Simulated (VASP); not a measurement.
## VMo3S8: single point with PBE

VMo3S8:

```
V Mo S
1.0
     3.19011    0.00000    0.00000
    -1.59506    2.76272    0.00000
     0.00000    0.00000   27.25415
V Mo S
1 3 8
Direct
  0.00000 0.00000 0.00000
  0.00000 0.00000 0.24894
  0.00000 0.00000 0.50000
  0.00000 0.00000 0.75106
  0.66667 0.33333 0.19080
  0.66667 0.33333 0.44182
  0.66667 0.33333 0.69287
  0.66667 0.33333 0.94627
  0.33333 0.66667 0.05373
  0.33333 0.66667 0.30713
  0.33333 0.66667 0.55818
  0.33333 0.66667 0.80920
```

| Quantity | Value |
| --- | --- |
| Program | VASP 6.6.1 |
| Task | single point |
| Functional | PBE |
| Potentials or basis | VASP PAW PBE potentials, release 64 (V_sv, Mo_sv, S) |
| Cutoff | 520 eV |
| k mesh | 12 × 12 × 2 |
| Occupations | gaussian, width 0.1 eV |
| Spin | no spin polarisation |
| Dipole correction | no |
| Further INCAR settings | ALGO = Normal; EDIFF = 1e-06; NBANDS = 64 |

| Property | Result |
| --- | --- |
| Pressure | -0.1 GPa |
| Largest force | 0.007 eV/Å |
| Band gap on the k mesh | zero (an odd number of electrons rules out a gap without spin polarisation) |

Forces in eV/Å, atoms in the order of the input:
```
V    0.000  0.000  0.000
Mo   0.000  0.000  0.000
Mo   0.000  0.000  0.000
Mo   0.000  0.000  0.000
S    0.000  0.000  0.007
S    0.000  0.000  0.007
S    0.000  0.000  0.007
S    0.000  0.000 -0.001
S    0.000  0.000  0.001
S    0.000  0.000 -0.007
S    0.000  0.000 -0.007
S    0.000  0.000 -0.007
```

Levels at points of the mesh, in eV from the Fermi level:
| k point | band 49 | band 50 | band 51 | band 52 | band 53 | band 54 | band 55 | band 56 |
| --- | --- | --- | --- | --- | --- | --- | --- | --- |
| (0.00, 0.00, 0.00) | -0.63 | -0.23 | -0.23 | -0.22 | -0.22 | -0.21 | -0.21 | -0.13 |
| (0.50, 0.00, 0.00) | -1.58 | -1.57 | -1.26 | -0.75 | 0.94 | 1.08 | 1.08 | 1.08 |
| (0.00, 0.00, 0.50) | -0.59 | -0.23 | -0.23 | -0.22 | -0.22 | -0.21 | -0.21 | -0.13 |
| (0.50, 0.00, 0.50) | -1.58 | -1.57 | -1.26 | -0.75 | 0.94 | 1.08 | 1.08 | 1.08 |

Wall time 12 min on 1 thread of AMD EPYC 9R45 96-Core Processor (Zen 5), with other jobs on the host, peak memory 0.61 GiB.

Caveat: this functional lacks dispersion, which binds layers or chains, so the pressure and a relaxed spacing across them are unreliable; the run has no spin polarisation. With open d or f shells a metallic result of PBE can be an artefact of self-interaction; +U or a hybrid may open a gap.
